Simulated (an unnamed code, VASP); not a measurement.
# MoS: VASP beside the unnamed code

File INCAR:

```
SYSTEM = MoS
  ALGO = Normal
  EDIFF = 1E-7
  EDIFFG = -0.05
  ENCUT = 500
  GGA = PE
  GGA_COMPAT = .False.
  IBRION = 2
  ISIF = 3
  ISMEAR = 0
  LASPH = .True.
  LCHARG = .False.
  LREAL = .False.
  LWAVE = .False.
  NELM = 120
  NELMIN = 4
  NSW = 100
  PREC = Accurate
  SIGMA = 0.1
```

KPOINTS

```
k-points
0
Gamma
  6 6 6
  0 0 0
```

The input POSCAR:

```
MoS
1.0
    2.9698356273      0.0000000000      0.0000000000
    0.0000000000      2.9698356273      0.0000000000
    0.0000000000      0.0000000000      2.9698356273
Mo S
1 1
Direct
    0.0000000000      0.0000000000      0.0000000000
    0.5000000000      0.5000000000      0.5000000000
```

Input for the unnamed code:

```yaml
crystal:
  lattice:
    - [2.9698356273, 0.0, 0.0]
    - [0.0, 2.9698356273, 0.0]
    - [0.0, 0.0, 2.9698356273]
  atoms:
    - { symbol: Mo, position: [0.0, 0.0, 0.0] }
    - { symbol: S, position: [0.5, 0.5, 0.5] }
basis:
  ecutwfc: 420
kpoints:
  mp_grid: { grid: [6, 6, 6] }
hamiltonian:
  xc: pbe
scf:
  occupations: { method: gaussian, width: 0.1 }
output:
  forces: true
  stress: true
  eigenvalues: true
relax:
  adjacent_minimum: "off"
  f_tol: 0.05
  max_steps: 80
  cell: { stress_tol: 0.5 }
```

Alike in both runs: task relaxation of cell and atoms; functional PBE; k mesh 6 × 6 × 6; occupations gaussian, width 0.1 eV; no spin polarisation.

|  | VASP | unnamed code |
| --- | --- | --- |
| version | VASP 6.6.1 | unnamed code |
| potentials or method | VASP PAW PBE potentials, release 64 (Mo_sv, S) | scalar-relativistic, plane waves, PAW |
| plane-wave cutoff (eV) | 500 | 420 |
| valence electrons in the cell | 20 | 20 |

|  | VASP | unnamed code | unnamed code less VASP |
| --- | --- | --- | --- |
| gap on the k mesh at the Fermi level, each at its own relaxed structure (eV) | none | none | - |
| relaxed volume (Å³/atom) | 13.59 | 13.58 | -0.013 |
| relaxed length of the cell vector where the two differ most in proportion (Å) | 3.007 | 3.006 | -0.0010 |

A gap of «none» marks a metal or a gap that the smearing closes.

Run times:

- unnamed code: 5.5 s of wall time on 1 thread of an Intel Xeon at 2.7 GHz, started by `dft run input.yaml --threads 1 --pin off --max-ram 2560MiB --backend cpu --events-out ev --progress --plain --runs-dir out`.

Each time is that of a single run on a host shared with other jobs, which can slow it. The unnamed code's time covers its whole relaxation, of 4 steps. The unnamed code was a development build.
